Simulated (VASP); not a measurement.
# B2C in VASP: notebook

Runs on B2C. Level: PBE. Tasks: single point.

Program: VASP 6.6.1. These are calculated values, not measurements. Logs are shortened: lines on timing, memory, paths and dates and some standing lists are left out, and cuts for length are marked.

## 1. The cell of the first run

The typed cell holds 12 atoms: a = 2.755 Å, b = 5.545 Å, c = 6.336 Å, α = 106.23°, β = 99.30°, γ = 89.99°.

## 2. Single point, PBE

INCAR

```
SYSTEM = B2C
  PREC = Accurate
  ENCUT = 520
  EDIFF = 1E-7
  ISMEAR = 0
  SIGMA = 0.2
  LREAL = .False.
  LASPH = .True.
  NELM = 100
  ALGO = Normal
  ISIF = 2
  LWAVE = .False.
  LCHARG = .False.
  GGA = PE
  NBANDS = 32
```

KPOINTS

```
regular mesh
0
Gamma
  8 4 8
  0 0 0
```

POSCAR

```
B2C
1.0
    2.7537228391     -0.0016921373     -0.0813302525
    0.0027847032     -5.5420439564      0.1776833208
   -1.2012150285      1.5782712049     -6.0176747349
B C
8 4
Direct
   -0.0377244246      0.7686225074      0.1191786821
   -0.0542571872      0.2700144943      0.1085684758
    0.4219991474      0.8653121547      0.8997647260
    0.4198128396      0.5020124039      0.8671362542
    0.8043592238      0.8550413137      0.3914582023
    0.7876767411      0.3563967507      0.3807861801
    0.3301677598      0.6228066590      0.6328281446
    0.3279819826      0.2597105091      0.6002594468
   -0.0277446384      0.4796583380     -0.0042330723
   -0.0406426274     -0.0150475500     -0.0059580650
    0.7777710101      0.6453728144      0.5042596394
    0.7906001731      0.1400996047      0.5059513860
```

Potentials or basis: VASP PAW PBE potentials, release 64 (B, C).

On the command line:

```bash
cat potpaw_PBE.64/B/POTCAR potpaw_PBE.64/C/POTCAR > POTCAR
mpirun -np 1 vasp_std > vasp.out
```

OUTCAR:

```text
SYSTEM = B2C
   PREC = Accurate
   ENCUT = 520
   EDIFF = 1E-7
   ISMEAR = 0
   LREAL = .False.
   LASPH = .True.
   NELM = 100
   ISIF = 2
   GGA = PE

 ion  position               nearest neighbor table
   1  0.962  0.769  0.119-   9 1.58  10 1.61   5 1.78   3 2.05
   2  0.946  0.270  0.109-   9 1.53  10 1.55   6 1.78
   3  0.422  0.865  0.900-  10 1.56  10 1.58   7 1.82   4 1.97   1 2.05
   4  0.420  0.502  0.867-   9 1.61   9 1.63   7 1.78   8 1.82   3 1.97
   5  0.804  0.855  0.391-  11 1.53  12 1.55   1 1.78
   6  0.788  0.356  0.381-  11 1.58  12 1.61   2 1.78   8 2.05
   7  0.330  0.623  0.633-  11 1.61  11 1.63   4 1.78   3 1.82   8 1.97
   8  0.328  0.260  0.600-  12 1.56  12 1.58   4 1.82   7 1.97   6 2.05
   9  0.972  0.480  0.996-   2 1.53   1 1.58   4 1.61   4 1.63
  10  0.959  0.985  0.994-   2 1.55   3 1.56   3 1.58   1 1.61
  11  0.778  0.645  0.504-   5 1.53   6 1.58   7 1.61   7 1.63
  12  0.791  0.140  0.506-   5 1.55   8 1.56   8 1.58   6 1.61

  LATTYP: Found a triclinic cell.
 ALAT       =     6.3361081711
 B/A-ratio  =     0.8751258855
 C/A-ratio  =     0.4347975213
 COS(alpha) =     0.0001698882
 COS(beta)  =     0.1616146971
 COS(gamma) =     0.2794928825

  Lattice vectors:

 A1 = (   1.2012150285,  -1.5782712049,   6.0176747349)
 A2 = (   0.0027847032,  -5.5420439564,   0.1776833208)
 A3 = (   2.7537228391,  -0.0016921373,  -0.0813302525)

Analysis of symmetry for initial positions (statically):
=====================================================================
 Subroutine PRICEL returns:
 Original cell was already a primitive cell.

 Routine SETGRP: Setting up the symmetry group for a
 triclinic supercell.

 Subroutine GETGRP returns: Found  1 space group operations
 (whereof  1 operations were pure point group operations)
 out of a pool of  2 trial point group operations.

The static configuration has the point symmetry C_1 .

Analysis of symmetry for dynamics (positions and initial velocities):
=====================================================================
 Subroutine PRICEL returns:
 Original cell was already a primitive cell.

 Routine SETGRP: Setting up the symmetry group for a
 triclinic supercell.

 Subroutine GETGRP returns: Found  1 space group operations
 (whereof  1 operations were pure point group operations)
 out of a pool of  2 trial point group operations.

The dynamic configuration has the point symmetry C_1 .

 Subroutine INISYM returns: Found  1 space group operations
[... 127 lines left out ...]
   PSTRESS=    0.0 pullay stress
   NELECT =      40.0000    total number of electrons
   NUPDOWN=      -1.0000    fix difference up-down
   EMIN   =  10.00;   EMAX   =-10.00  energy-range for DOS
   EFERMI =   0.00;   METHOD = LEGACY
   ISMEAR =     0;   SIGMA  =   0.20  broadening in eV -4-tet -1-fermi 0-gaus
   EFERMI_NEDOS =   21; number of points for ismear=-14 and -15
   IALGO  =     38    algorithm
   IMIX   =      4    mixing-type and parameters
     AMIX     =   0.40;   BMIX     =  1.00
     AMIX_MAG =   1.60;   BMIX_MAG =  1.00
  volume/ion in A,a.u.               =       7.63        51.52
  Fermi-wavevector in a.u.,A,eV,Ry     =   1.241994  2.347028 20.987656  1.542549
  Thomas-Fermi vector in A             =   2.376368
   LORBIT       =      0    0 simple, 1 ext, 2 COOP (PROOUT), +10 PAW based schemes
   GGA     = PE    functional components
   LHFCALC =     F    Hartree Fock is set to
   AEXX    =    0.0000 exact exchange contribution
   IVDW    =     0    specifies the selected vdW correction
   LEPSILON=     F    determine dielectric tensor
   LRPA    =     F    only Hartree local field effects (RPA)
 non-spin polarized calculation
 Gauss-broadening in eV      SIGMA  =   0.20
  energy-cutoff  :      520.00
  volume of cell :       91.61
 maximum number of plane-waves:      2486
   NGX = 11   NGY = 21   NGZ = 23

 number of electron      39.9999999 magnetization

 Free energy of the ion-electron system (eV)
  ---------------------------------------------------
  ext. energy  EPLUGINS =         0.00000000
  ---------------------------------------------------
  free energy    TOTEN  =       -87.50314710 eV

  energy without entropy =      -87.46163612  energy(sigma->0) =      -87.48239161

 E-fermi :   5.1932     XC(G=0): -11.3924

 val. band max:        5.1846616791   @ k =   0.2500   0.5000   0.5000
 cond. band min:       5.1939559732   @ k =   0.0000   0.0000   0.1250
 fundamental gap:      0.0092942941
 Fermi energy:         5.1931630913

 k-point     1 :       0.0000    0.0000    0.0000
  band No.  band energies     occupation
      1     -11.0846      2.00000
      2      -9.5954      2.00000
      3      -7.8637      2.00000
      4      -7.5421      2.00000
      5      -5.5604      2.00000
      6      -5.0010      2.00000
[... 829 lines left out ...]
     31      14.5253      0.00000
     32      15.6623      0.00000

 [... further k-points ...]

------------------------ aborting loop because EDIFF is reached ----------------------------------------

  FORCE on cell =-STRESS in cart. coord.  units (eV):
  Direction    XX          YY          ZZ          XY          YZ          ZX
  --------------------------------------------------------------------------------------
  -------------------------------------------------------------------------------------
  Total        0.0998461      0.1557621      0.0341832     -0.0009142     -0.0032248     -0.0113832
  in kB        1.7462883      2.7242464      0.5978565     -0.0159890     -0.0564015     -0.1990900
  external PRESSURE =       1.6894638 kB  Pullay stress =       0.0000000 kB

 VOLUME and BASIS-vectors are now :
 -----------------------------------------------------------------------------
  energy-cutoff  :      520.00
  volume of cell :       91.61
      direct lattice vectors                 reciprocal lattice vectors
     2.753722839 -0.001692137 -0.081330253     0.360998520 -0.002146994 -0.072623630
     0.002784703 -5.542043956  0.177683321    -0.001512382 -0.181959974 -0.047421222
    -1.201215029  1.578271205 -6.017674735    -0.004923634 -0.005343698 -0.166595821

 POSITION                                       TOTAL-FORCE (eV/Angst)
 -----------------------------------------------------------------------------------
      2.50882     -4.07327     -0.65887         0.006811      0.002990     -0.032366
      2.47465     -1.32668     -0.68227        -0.006843     -0.001158     -0.011418
      0.08367     -3.37624     -5.29506        -0.002889      0.016097      0.022386
      0.11583     -1.41431     -5.16309        -0.010297     -0.007013      0.001625
      1.74714     -4.12221     -2.26916         0.003772      0.004283      0.011109
      1.71263     -1.37552     -2.29218        -0.006504     -0.003520      0.027001
      0.15076     -2.45341     -3.72434         0.011380     -0.006060     -0.005515
      0.18285     -0.49251     -3.59269         0.002036     -0.012173     -0.016409
      1.48253     -1.08834     -5.98605         0.007193      0.019798      0.017366
      1.45049     -3.89141     -5.88484         0.004210     -0.026297     -0.004707
      1.53784     -2.78214     -2.98305        -0.006827     -0.018849     -0.014614
      1.56973      0.02075     -3.08406        -0.002042      0.031902      0.005543
 -----------------------------------------------------------------------------------
    total drift:                               -0.000069     -0.000045     -0.000020

  FREE ENERGIE OF THE ION-ELECTRON SYSTEM (eV)
  ---------------------------------------------------
  free  energy   TOTEN  =       -87.5031471032 eV

  energy  without entropy=      -87.4616361169  energy(sigma->0) =      -87.48239161
```

Wall time 2.5 min (1 thread of AMD EPYC 9R45 (Zen 5), shared host); peak memory 0.35 GiB.

Results:

```yaml
Free_energy: -87.5031 eV
Pressure: 0.2 GPa
Largest_force: 0.033 eV/Å
Band_gap_on_the_k_mesh: zero (bands 20 and 21 overlap by 2.38 eV)
```

Forces on the atoms (eV/Å):
```
B    0.007  0.003 -0.032
B   -0.007 -0.001 -0.011
B   -0.003  0.016  0.022
B   -0.010 -0.007  0.002
B    0.004  0.004  0.011
B   -0.007 -0.004  0.027
B    0.011 -0.006 -0.006
B    0.002 -0.012 -0.016
C    0.007  0.020  0.017
C    0.004 -0.026 -0.005
C   -0.007 -0.019 -0.015
C   -0.002  0.032  0.006
```

## 3. Single point, PBE

INCAR

```
PREC = Accurate
ENCUT = 520
EDIFF = 1E-6
ISMEAR = 0
SIGMA = 0.2
LREAL = F
LASPH = T
NELM = 100
ALGO = Normal
ISIF = 2
LWAVE = F
LCHARG = F
GGA = PE
NBANDS = 32
```

KPOINTS

```
regular mesh
0
Gamma
  8 4 4
```

POSCAR

```
B2C
1.0
   -2.7563146324      0.0002999281     -0.0033852795
   -0.0003388156     -5.5465373597     -0.0005886860
    1.0317012686      1.7717725339      5.9846268640
B C
8 4
Direct
    0.0898020188      0.2061769933      0.8692416404
    0.0731413241      0.7074848268      0.8587811361
    0.5483458056      0.3025841179      0.6497429910
    0.5456590747      0.9400498862      0.6175067841
    0.9268586759      0.2925151732      0.1412188639
    0.9101979812      0.7938230067      0.1307583596
    0.4543409253      0.0599501138      0.3824932159
    0.4516541944      0.6974158821      0.3502570090
    0.0988560439      0.9169824419      0.7458920069
    0.0867099648      0.4225325752      0.7441678359
    0.9011439561      0.0830175581      0.2541079931
    0.9132900352      0.5774674248      0.2558321641
```

Potentials or basis: VASP PAW PBE potentials, release 64 (B, C).

On the command line:

```bash
cat potpaw_PBE.64/B/POTCAR potpaw_PBE.64/C/POTCAR > POTCAR
mpirun -np 1 vasp_std > vasp.out
```

Run time: 4.5 min. Hardware: 1 thread of AMD EPYC 7R43 (Zen 3), shared host; peak memory 0.23 GiB.

Results (log left out):

```
Free energy            : -87.5062 eV
Pressure               : 0.2 GPa
Largest force          : 0.045 eV/Å
Band gap on the k mesh : zero (bands 20 and 21 overlap by 2.37 eV)
```

Forces on the atoms (eV/Å):
```
B    0.025  0.006  0.037
B    0.033 -0.005  0.023
B   -0.025  0.000 -0.017
B   -0.001  0.002 -0.009
B   -0.033  0.005 -0.023
B   -0.025 -0.006 -0.037
B    0.001 -0.002  0.009
B    0.025  0.000  0.017
C    0.010  0.008 -0.007
C    0.040 -0.015 -0.003
C   -0.010 -0.008  0.007
C   -0.040  0.015  0.003
```

Stress tensor (GPa, compression positive):
```
-0.01 -0.04 -0.13
-0.04  0.35  0.02
-0.13  0.02  0.21
```

Levels at points of the mesh, in eV from the Fermi level:
| k point | band 18 | band 19 | band 20 | band 21 | band 22 | band 23 |
| --- | --- | --- | --- | --- | --- | --- |
| (0.00, 0.00, 0.00) | -1.48 | -0.36 | 0.06 | 3.75 | 3.86 | 5.03 |
| (0.50, 0.00, 0.00) | -2.23 | -1.93 | -1.38 | -1.21 | -0.44 | 1.88 |
| (0.00, 0.50, 0.00) | -0.91 | -0.52 | -0.40 | 3.25 | 4.21 | 5.15 |
| (0.50, 0.50, 0.00) | -2.45 | -1.94 | -1.12 | -0.81 | -0.06 | 1.19 |
| (0.00, 0.00, 0.50) | -0.97 | -0.77 | 1.16 | 2.98 | 3.64 | 4.65 |
| (0.50, 0.00, 0.50) | -2.71 | -1.92 | -1.66 | 0.47 | 0.59 | 1.09 |
| (0.00, 0.50, 0.50) | -1.75 | -0.60 | 1.06 | 3.72 | 4.01 | 4.86 |
| (0.50, 0.50, 0.50) | -3.20 | -2.09 | -0.83 | -0.39 | -0.17 | 1.43 |

[end of part 1 of 2]

The gap in the log of VASP goes by the Fermi energy; the results here count the filled bands.